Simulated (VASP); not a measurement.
# In6O (P-3m1) in VASP: single point with PBE

Aim: the single point of In6O with PBE.

Everything below comes from runs of VASP 6.6.1. Logs are shortened: lines on timing, memory, paths and dates and some standing lists are left out, and cuts for length are marked.

**1. The cell of the first run**

The structure is trigonal, space group P-3m1 (No. 164). Conventional cell: a = 3.392 Å, b = 3.392 Å, c = 16.963 Å, α = 90.00°, β = 90.00°, γ = 120.00°. Within 3.7 Å of In (site symmetry 3m) lie 3 O at 2.48 Å and 12 In at 3.39 to 3.62 Å. Within 4.5 Å of In (site symmetry 3m) lie 12 In at 3.36 to 3.50 Å and 1 O at 4.43 Å. In (site symmetry 3m) has 12 In at 3.30 to 3.39 Å within 4.3 Å. O (site symmetry -3m) has 6 In at 2.48 Å and 6 O at 3.39 Å within 3.4 Å.

**2. Single point, PBE**

Contents of INCAR:

```
SYSTEM = In6O
PREC = Accurate
ENCUT = 600
EDIFF = 1E-6
ISMEAR = 0
SIGMA = 0.1
LREAL = .FALSE.
LASPH = .TRUE.
NELM = 120
ALGO = Normal
ISIF = 2
LWAVE = .FALSE.
LCHARG = .FALSE.
GGA = PE
NBANDS = 51
GGA_COMPAT = .FALSE.
```

Contents of KPOINTS:

```
Automatic mesh
0
G
  6 6 1
  0 0 0
```

Contents of POSCAR:

```
In6O
1.0
    3.3921397988      0.0000000000      0.0000000000
   -1.6960698994      2.9376792389      0.0000000000
    0.0000000000      0.0000000000     16.9632090792
In O
6 1
Direct
    0.6666666667      0.3333333333      0.9103703950
    0.3333333333      0.6666666667      0.0896296050
    0.0000000000      0.0000000000      0.7390185663
    0.6666666667      0.3333333333      0.4217620213
    0.3333333333      0.6666666667      0.5782379787
    0.0000000000      0.0000000000      0.2609814337
    0.0000000000      0.0000000000      0.0000000000
```

Potentials or basis: VASP PAW PBE potentials, release 64 (In_d, O).

Launch:

```console
cat potpaw_PBE.64/In_d/POTCAR potpaw_PBE.64/O/POTCAR > POTCAR
mpirun -np 1 vasp_std > vasp.out
```

OUTCAR:

```text
SYSTEM = In6O
   PREC = Accurate
   ENCUT = 600
   EDIFF = 1E-6
   ISMEAR = 0
   LREAL = .FALSE.
   LASPH = .TRUE.
   NELM = 120
   ISIF = 2
   GGA = PE

 ion  position               nearest neighbor table
   1  0.667  0.333  0.910-   7 2.48   7 2.48   7 2.48   3 3.50   3 3.50   3 3.50   2 3.62   2 3.62
                             2 3.62
   2  0.333  0.667  0.090-   7 2.48   7 2.48   7 2.48   6 3.50   6 3.50   6 3.50   1 3.62   1 3.62
                             1 3.62
   3  0.000  0.000  0.739-   5 3.36   5 3.36   5 3.36   1 3.50   1 3.50   1 3.50
   4  0.667  0.333  0.422-   5 3.30   5 3.30   5 3.30   6 3.36   6 3.36   6 3.36
   5  0.333  0.667  0.578-   4 3.30   4 3.30   4 3.30   3 3.36   3 3.36   3 3.36
   6  0.000  0.000  0.261-   4 3.36   4 3.36   4 3.36   2 3.50   2 3.50   2 3.50
   7  0.000  0.000  0.000-   1 2.48   2 2.48   2 2.48   1 2.48   1 2.48   2 2.48

  LATTYP: Found a hexagonal cell.
 ALAT       =     3.3921397988
 C/A-ratio  =     5.0007399710

  Lattice vectors:

 A1 = (   3.3921397988,   0.0000000000,   0.0000000000)
 A2 = (  -1.6960698994,   2.9376792389,   0.0000000000)
 A3 = (   0.0000000000,   0.0000000000,  16.9632090792)

Analysis of symmetry for initial positions (statically):
=====================================================================
 Subroutine PRICEL returns:
 Original cell was already a primitive cell.

 Routine SETGRP: Setting up the symmetry group for a
 hexagonal supercell.

 Subroutine GETGRP returns: Found 12 space group operations
 (whereof 12 operations were pure point group operations)
 out of a pool of 24 trial point group operations.

The static configuration has the point symmetry D_3d.

Analysis of symmetry for dynamics (positions and initial velocities):
=====================================================================
 Subroutine PRICEL returns:
 Original cell was already a primitive cell.

 Routine SETGRP: Setting up the symmetry group for a
 hexagonal supercell.

 Subroutine GETGRP returns: Found 12 space group operations
 (whereof 12 operations were pure point group operations)
 out of a pool of 24 trial point group operations.

The dynamic configuration has the point symmetry D_3d.

 Subroutine INISYM returns: Found 12 space group operations
 (whereof 12 operations are pure point group operations),
 and found     1 'primitive' translations

----------------------------------------------------------------------------------------

                                     Primitive cell

  volume of cell :     169.0387

  direct lattice vectors                    reciprocal lattice vectors
     3.392139799  0.000000000  0.000000000     0.294799171  0.170202381  0.000000000
    -1.696069899  2.937679239  0.000000000     0.000000000  0.340404761  0.000000000
     0.000000000  0.000000000 16.963209079     0.000000000  0.000000000  0.058951110

  length of vectors
     3.392139799  3.392139799 16.963209079     0.340404761  0.340404761  0.058951110

  position of ions in fractional coordinates (direct lattice)
     0.666666667  0.333333333  0.910370395
     0.333333333  0.666666667  0.089629605
     0.000000000  0.000000000  0.739018566
     0.666666667  0.333333333  0.421762021
     0.333333333  0.666666667  0.578237979
     0.000000000  0.000000000  0.260981434
     0.000000000  0.000000000  0.000000000

  ion indices of the primitive-cell ions
   primitive index   ion index
                 1           1
                 2           2
                 3           3
                 4           4
                 5           5
                 6           6
                 7           7

----------------------------------------------------------------------------------------

 KPOINTS: Automatic mesh

Automatic generation of k-mesh.
 Grid dimensions read from file:
 generate k-points for:    6    6    1

 Generating k-lattice:

  Cartesian coordinates                     Fractional coordinates (reciprocal lattice)
     0.049133195  0.028367063  0.000000000     0.166666667  0.000000000  0.000000000
     0.000000000  0.056734127  0.000000000     0.000000000  0.166666667  0.000000000
     0.000000000  0.000000000  0.058951110     0.000000000  0.000000000  1.000000000

  Length of vectors
     0.056734127  0.056734127  0.058951110

  Shift w.r.t. Gamma in fractional coordinates (k-lattice)
     0.000000000  0.000000000  0.000000000

 Subroutine IBZKPT returns following result:
 ===========================================

 Found      7 irreducible k-points:

 Following reciprocal coordinates:
            Coordinates               Weight
  0.000000  0.000000  0.000000      1.000000
  0.166667 -0.000000  0.000000      6.000000
  0.333333 -0.000000  0.000000      6.000000
  0.500000 -0.000000  0.000000      3.000000
  0.166667  0.166667  0.000000      6.000000
  0.333333  0.166667  0.000000     12.000000
  0.333333  0.333333  0.000000      2.000000
   k-points           NKPTS =      7   k-points in BZ     NKDIM =      7   number of bands    NBANDS=     51
   number of dos      NEDOS =    301   number of ions     NIONS =      7
   total plane-waves  NPLWV = 109760
   dimension x,y,z NGX =    28 NGY =   28 NGZ =  140
   dimension x,y,z NGXF=    56 NGYF=   56 NGZF=  280
   ions per type =               6   1
   NGX,Y,Z   is equivalent  to a cutoff of  13.72, 13.72, 13.72 a.u.
   NGXF,Y,Z  is equivalent  to a cutoff of  27.45, 27.45, 27.44 a.u.
 SYSTEM =  In6O
   PREC   = accura    normal or accurate (medium, high low for compatibility)
   ISTART =      0    job   : 0-new  1-cont  2-samecut
   ICHARG =      2    charge: 1-file 2-atom 10-const
   ISPIN  =      1    spin polarized calculation?
   LNONCOLLINEAR =      F non collinear calculations
   LSORBIT =      F    spin-orbit coupling
   LASPH  =      T    aspherical Exc in radial PAW
   ENCUT  =  600.0 eV  44.10 Ry    6.64 a.u.   6.77  6.77 33.88*2*pi/ulx,y,z
   NELM   =    120;   NELMIN=  2; NELMDL= -5     # of ELM steps
   EDIFF  = 0.1E-05   stopping-criterion for ELM
   LREAL  =      F    real-space projection
   EDIFFG = 0.1E-04   stopping-criterion for IOM
   NSW    =      0    number of steps for IOM
   IBRION =     -1    ionic relax: 0-MD 1-quasi-New 2-CG
   NFREE  =      0    steps in history (QN), initial steepest desc. (CG)
   ISIF   =      2    stress and relaxation
   ISYM   =      2    0-nonsym 1-usesym 2-fastsym
   POTIM  = 0.5000    time-step for ionic-motion
   TEBEG  =    0.0;   TEEND  =   0.0 temperature during run
   PSTRESS=    0.0 pullay stress
   NELECT =      84.0000    total number of electrons
   NUPDOWN=      -1.0000    fix difference up-down
   EMIN   =  10.00;   EMAX   =-10.00  energy-range for DOS
   EFERMI =   0.00;   METHOD = LEGACY
   ISMEAR =     0;   SIGMA  =   0.10  broadening in eV -4-tet -1-fermi 0-gaus
   EFERMI_NEDOS =   21; number of points for ismear=-14 and -15
   IALGO  =     38    algorithm
   IMIX   =      4    mixing-type and parameters
     AMIX     =   0.40;   BMIX     =  1.00
     AMIX_MAG =   1.60;   BMIX_MAG =  1.00
  volume/ion in A,a.u.               =      24.15       162.96
  Fermi-wavevector in a.u.,A,eV,Ry     =   1.296699  2.450406 22.877225  1.681429
  Thomas-Fermi vector in A             =   2.428139
   LORBIT       =      0    0 simple, 1 ext, 2 COOP (PROOUT), +10 PAW based schemes
   GGA     = PE    functional components
   LHFCALC =     F    Hartree Fock is set to
   AEXX    =    0.0000 exact exchange contribution
   IVDW    =     0    specifies the selected vdW correction
   LEPSILON=     F    determine dielectric tensor
   LRPA    =     F    only Hartree local field effects (RPA)
 non-spin polarized calculation
 Gauss-broadening in eV      SIGMA  =   0.10
  energy-cutoff  :      600.00
  volume of cell :      169.04
 maximum number of plane-waves:      5666
 NGX is ok and might be reduce to    28
   NGX = 13   NGY = 13   NGZ = 67

 number of electron      83.9999982 magnetization

 Free energy of the ion-electron system (eV)
  ---------------------------------------------------
  ext. energy  EPLUGINS =         0.00000000
  ---------------------------------------------------
  free energy    TOTEN  =       -22.38384231 eV

  energy without entropy =      -22.36634737  energy(sigma->0) =      -22.37509484

 E-fermi :   6.9604     XC(G=0): -10.1588

 val. band max:        6.9589092632   @ k =   0.1667   0.1667   0.0000
 cond. band min:       6.9752090524   @ k =   0.5000  -0.0000   0.0000
 fundamental gap:      0.0162997892
 Fermi energy:         6.9603895186

 k-point     1 :       0.0000    0.0000    0.0000
  band No.  band energies     occupation
      1     -11.5931      2.00000
      2      -7.6161      2.00000
      3      -7.5866      2.00000
      4      -7.5706      2.00000
      5      -7.5565      2.00000
      6      -7.5565      2.00000
[... 43 lines left out ...]
     50      15.5360      0.00000
     51      15.5360      0.00000

 k-point     2 :       0.1667   -0.0000    0.0000
  band No.  band energies     occupation
      1     -11.5300      2.00000
      2      -7.6240      2.00000
      3      -7.5981      2.00000
      4      -7.5765      2.00000
      5      -7.5588      2.00000
      6      -7.5447      2.00000
[... 43 lines left out ...]
     50      13.6179      0.00000
     51      13.8382      0.00000

 k-point     3 :       0.3333   -0.0000    0.0000
  band No.  band energies     occupation
      1     -11.4070      2.00000
      2      -7.7015      2.00000
      3      -7.6491      2.00000
      4      -7.6148      2.00000
      5      -7.5956      2.00000
      6      -7.5891      2.00000
[... 43 lines left out ...]
     50      11.6449      0.00000
     51      12.2758      0.00000

 k-point     4 :       0.5000   -0.0000    0.0000
  band No.  band energies     occupation
      1     -11.3474      2.00000
      2      -7.7392      2.00000
      3      -7.6685      2.00000
      4      -7.6551      2.00000
      5      -7.6304      2.00000
      6      -7.6064      2.00000
[... 43 lines left out ...]
     50      11.6784      0.00000
     51      11.6977      0.00000

 k-point     5 :       0.1667    0.1667    0.0000
  band No.  band energies     occupation
      1     -11.4372      2.00000
      2      -7.6283      2.00000
      3      -7.6200      2.00000
      4      -7.5763      2.00000
      5      -7.5716      2.00000
      6      -7.5529      2.00000
[... 43 lines left out ...]
     50      11.2844      0.00000
     51      12.0397      0.00000

 k-point     6 :       0.3333    0.1667    0.0000
  band No.  band energies     occupation
      1     -11.3469      2.00000
      2      -7.6829      2.00000
      3      -7.6077      2.00000
      4      -7.6046      2.00000
      5      -7.5988      2.00000
      6      -7.5732      2.00000
[... 43 lines left out ...]
     50       9.8909      0.00000
     51      10.1849      0.00000

 k-point     7 :       0.3333    0.3333    0.0000
  band No.  band energies     occupation
      1     -11.3170      2.00000
      2      -7.6357      2.00000
      3      -7.6252      2.00000
      4      -7.6252      2.00000
      5      -7.5523      2.00000
      6      -7.5523      2.00000
[... 43 lines left out ...]
     50       8.9348      0.00000
     51       8.9348      0.00000

------------------------ aborting loop because EDIFF is reached ----------------------------------------

  FORCE on cell =-STRESS in cart. coord.  units (eV):
  Direction    XX          YY          ZZ          XY          YZ          ZX
  --------------------------------------------------------------------------------------
  -------------------------------------------------------------------------------------
  Total       -0.2073985     -0.2073985      0.1108121     -0.0000000      0.0000000      0.0000000
  in kB       -1.9657577     -1.9657577      1.0502963     -0.0000000      0.0000000      0.0000000
  external PRESSURE =      -0.9604063 kB  Pullay stress =       0.0000000 kB

 VOLUME and BASIS-vectors are now :
 -----------------------------------------------------------------------------
  energy-cutoff  :      600.00
  volume of cell :      169.04
      direct lattice vectors                 reciprocal lattice vectors
     3.392139799  0.000000000  0.000000000     0.294799171  0.170202381  0.000000000
    -1.696069899  2.937679239  0.000000000     0.000000000  0.340404761  0.000000000
     0.000000000  0.000000000 16.963209079     0.000000000  0.000000000  0.058951110

 POSITION                                       TOTAL-FORCE (eV/Angst)
 -----------------------------------------------------------------------------------
      1.69607      0.97923     15.44280        -0.000000      0.000000     -0.024098
     -0.00000      1.95845      1.52041         0.000000     -0.000000      0.024098
      0.00000      0.00000     12.53613        -0.000000      0.000000      0.023924
      1.69607      0.97923      7.15444         0.000000      0.000000      0.018088
     -0.00000      1.95845      9.80877        -0.000000     -0.000000     -0.018088
      0.00000      0.00000      4.42708        -0.000000     -0.000000     -0.023924
      0.00000      0.00000      0.00000        -0.000000      0.000000      0.000000
 -----------------------------------------------------------------------------------
    total drift:                                0.000000     -0.000000      0.000000

  FREE ENERGIE OF THE ION-ELECTRON SYSTEM (eV)
  ---------------------------------------------------
  free  energy   TOTEN  =       -22.3838423071 eV

  energy  without entropy=      -22.3663473689  energy(sigma->0) =      -22.37509484
```

Run time: 3.7 min. Hardware: 1 thread of Intel Xeon 8259CL, shared host; peak memory 0.33 GiB.

What came out:

```yaml
Free_energy: -22.3838 eV
Pressure: -0.1 GPa
Largest_force: 0.024 eV/Å
Band_gap_on_the_k_mesh: zero (bands 42 and 43 overlap by 2.66 eV)
```

Forces on the atoms (eV/Å):
```
In   0.000  0.000 -0.024
In   0.000  0.000  0.024
In   0.000  0.000  0.024
In   0.000  0.000  0.018
In   0.000  0.000 -0.018
In   0.000  0.000 -0.024
O    0.000  0.000  0.000
```

Stress tensor (GPa, compression positive):
```
-0.20  0.00  0.00
 0.00 -0.20  0.00
 0.00  0.00  0.11
```

Caveat: the k points lie up to 0.37 Å⁻¹ apart, too coarse for converged energies and pressures of a metal; spin-orbit coupling is left out, which moves the levels of the heavy elements.
